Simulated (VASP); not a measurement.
# WS2 in VASP: settings compared, part 2 of 2

VASP 6.6.1. The steps go on from the part before.

## 3. Single point, PBE

This run uses another cell than the first one.

Input file INCAR:

```
SYSTEM = WS2
  ALGO = Normal
  DIPOL = 0.5 0.5 0.292
  EDIFF = 1E-6
  ENCUT = 400
  GGA = PE
  GGA_COMPAT = .FALSE.
  IDIPOL = 3
  ISIF = 2
  ISMEAR = -1
  LASPH = .TRUE.
  LCHARG = .TRUE.
  LDIPOL = .TRUE.
  LELF = .TRUE.
  LREAL = .FALSE.
  LVACPOTAV = .TRUE.
  LVHAR = .TRUE.
  LWAVE = .FALSE.
  NBANDS = 20
  NELM = 120
  NELMDL = -8
  PREC = Accurate
  SIGMA = 0.02
```

Input file KPOINTS:

```
k-points
0
G
  12 12 1
  0 0 0
```

Input file POSCAR:

```
WS2
1.0
    3.1803126901      0.0000000000      0.0000000000
   -1.5901563450      2.7542315816      0.0000000000
    0.0000000000      0.0000000000     30.8325707176
W S
1 2
Direct
    0.3333333333      0.6666666667      0.2918991116
    0.6666666667      0.3333333333      0.3424814047
    0.6666666667      0.3333333333      0.2413168185
```

Potentials or basis: VASP PAW PBE potentials, release 64 (W_sv, S).

On the command line:

```console
$ cat potpaw_PBE.64/W_sv/POTCAR potpaw_PBE.64/S/POTCAR > POTCAR
$ mpirun -np 1 vasp_std > vasp.out
```

OUTCAR:

```text
SYSTEM = WS2
   EDIFF = 1E-6
   ENCUT = 400
   GGA = PE
   ISIF = 2
   ISMEAR = -1
   LASPH = .TRUE.
   LREAL = .FALSE.
   NELM = 120
   NELMDL = -8
   PREC = Accurate

 ion  position               nearest neighbor table
   1  0.333  0.667  0.292-   2 2.41   3 2.41   2 2.41   3 2.41   2 2.41   3 2.41
   2  0.667  0.333  0.342-   1 2.41   1 2.41   1 2.41
   3  0.667  0.333  0.241-   1 2.41   1 2.41   1 2.41

  LATTYP: Found a hexagonal cell.
 ALAT       =     3.1803126901
 C/A-ratio  =     9.6948236611

  Lattice vectors:

 A1 = (   3.1803126901,   0.0000000000,   0.0000000000)
 A2 = (  -1.5901563450,   2.7542315816,   0.0000000000)
 A3 = (   0.0000000000,   0.0000000000,  30.8325707176)

Analysis of symmetry for initial positions (statically):
=====================================================================
 Subroutine PRICEL returns:
 Original cell was already a primitive cell.

 Routine SETGRP: Setting up the symmetry group for a
 hexagonal supercell.

[... 164 lines left out ...]
  free energy    TOTEN  =       -23.66833852 eV

  energy without entropy =      -23.66833852  energy(sigma->0) =      -23.66833852

 E-fermi :  -2.8181     XC(G=0):  -2.5386

 val. band max:       -3.2297499930   @ k =   0.3333   0.3333   0.0000
 cond. band min:      -1.4209313077   @ k =   0.3333   0.3333   0.0000
 fundamental gap:      1.8088186854
 Fermi energy:        -2.8181015328

 k-point     1 :       0.0000    0.0000    0.0000
  band No.  band energies     occupation
      1     -77.2382      2.00000
      2     -41.4771      2.00000
      3     -41.3289      2.00000
      4     -41.3289      2.00000
      5     -18.0143      2.00000
      6     -16.3457      2.00000
[... 426 lines left out ...]
     19       3.8737      0.00000
     20       6.1184      0.00000

------------------------ aborting loop because EDIFF is reached ----------------------------------------

  FORCE on cell =-STRESS in cart. coord.  units (eV):
  Direction    XX          YY          ZZ          XY          YZ          ZX
  --------------------------------------------------------------------------------------
  -------------------------------------------------------------------------------------
  Total        0.5261334      0.5261334      0.8610547      0.0000000     -0.0000000      0.0000000
  in kB        3.1212348      3.1212348      5.1081229      0.0000000     -0.0000000      0.0000000
  external PRESSURE =       3.7835309 kB  Pullay stress =       0.0000000 kB

 VOLUME and BASIS-vectors are now :
 -----------------------------------------------------------------------------
  energy-cutoff  :      400.00
  volume of cell :      270.07
      direct lattice vectors                 reciprocal lattice vectors
     3.180312690  0.000000000  0.000000000     0.314434490  0.181538838  0.000000000
    -1.590156345  2.754231582  0.000000000     0.000000000  0.363077675  0.000000000
     0.000000000  0.000000000 30.832570718     0.000000000  0.000000000  0.032433235

 POSITION                                       TOTAL-FORCE (eV/Angst)
 -----------------------------------------------------------------------------------
     -0.00000      1.83615      9.00000         0.000000     -0.000000      0.000000
      1.59016      0.91808     10.55958         0.000000      0.000000      0.284233
      1.59016      0.91808      7.44042        -0.000000      0.000000     -0.284233
 -----------------------------------------------------------------------------------
    total drift:                               -0.000000      0.000000      0.000010

  FREE ENERGIE OF THE ION-ELECTRON SYSTEM (eV)
  ---------------------------------------------------
  free  energy   TOTEN  =       -23.6683385203 eV

  energy  without entropy=      -23.6683385203  energy(sigma->0) =      -23.66833852

 vacuum level on the upper side and lower side of the slab         2.471         2.470
```

OSZICAR:

```text
N       E                     dE             d eps       ncg     rms          rms(c)
DAV:   1     0.166545364855E+03    0.16655E+03   -0.11696E+04   928   0.801E+02
DAV:   2    -0.873394753367E+01   -0.17528E+03   -0.17035E+03  1064   0.206E+02
DAV:   3    -0.248222320621E+02   -0.16088E+02   -0.16029E+02  1112   0.632E+01
[... 17 lines left out ...]
DAV:  21    -0.236683240514E+02   -0.24020E-04   -0.11504E-06   812   0.462E-03    0.101E-02
DAV:  22    -0.236683292688E+02   -0.52174E-05   -0.40957E-07   816   0.247E-03    0.868E-03
DAV:  23    -0.236683329173E+02   -0.36486E-05   -0.78196E-08   640   0.130E-03    0.274E-03
DAV:  24    -0.236683375655E+02   -0.46482E-05   -0.21821E-07   712   0.189E-03    0.343E-03
DAV:  25    -0.236683385203E+02   -0.95481E-06   -0.31923E-08   588   0.944E-04
   1 F= -.23668339E+02 E0= -.23668339E+02  d E =-.192416E-10
```

stdout:

```text
POSCAR found type information on POSCAR W S
 POSCAR found :  2 types and       3 ions
 scaLAPACK will be used
 LDA part: xc-table for (Slater+PW92), standard interpolation
 POSCAR, INCAR and KPOINTS ok, starting setup
 FFT: planning ... GRIDC
 FFT: planning ... GRID_SOFT
 FFT: planning ... GRID
 WAVECAR not read
 entering main loop
 -----------------------------------------------------------------------------
|                                                                             |
|           W    W    AA    RRRRR   N    N  II  N    N   GGGG   !!!           |
|           W    W   A  A   R    R  NN   N  II  NN   N  G    G  !!!           |
|           W    W  A    A  R    R  N N  N  II  N N  N  G       !!!           |
|           W WW W  AAAAAA  RRRRR   N  N N  II  N  N N  G  GGG   !            |
|           WW  WW  A    A  R   R   N   NN  II  N   NN  G    G                |
|           W    W  A    A  R    R  N    N  II  N    N   GGGG   !!!           |
|                                                                             |
|     Did not find any points to average over, which means that no vacuum     |
|     field-free region was found. Please increase the size of  your cell     |
|     in the dimension of the dipole correction to obtain accurate            |
|     workfunction values.                                                    |
|                                                                             |
 -----------------------------------------------------------------------------
```

Run time: 3.7 min. Hardware: 1 thread of Intel Xeon 8259CL, shared host; peak memory 0.35 GiB.

What came out:

```yaml
Free_energy: -23.6683 eV
Largest_force: 0.284 eV/Å
Band_gap_on_the_k_mesh: 1.81 eV
```

Forces in eV/Å, atoms in the order of the input:
```
W    0.000  0.000  0.000
S    0.000  0.000  0.284
S    0.000  0.000 -0.284
```

Caveat: spin-orbit coupling is left out, which moves the levels of the heavy elements.
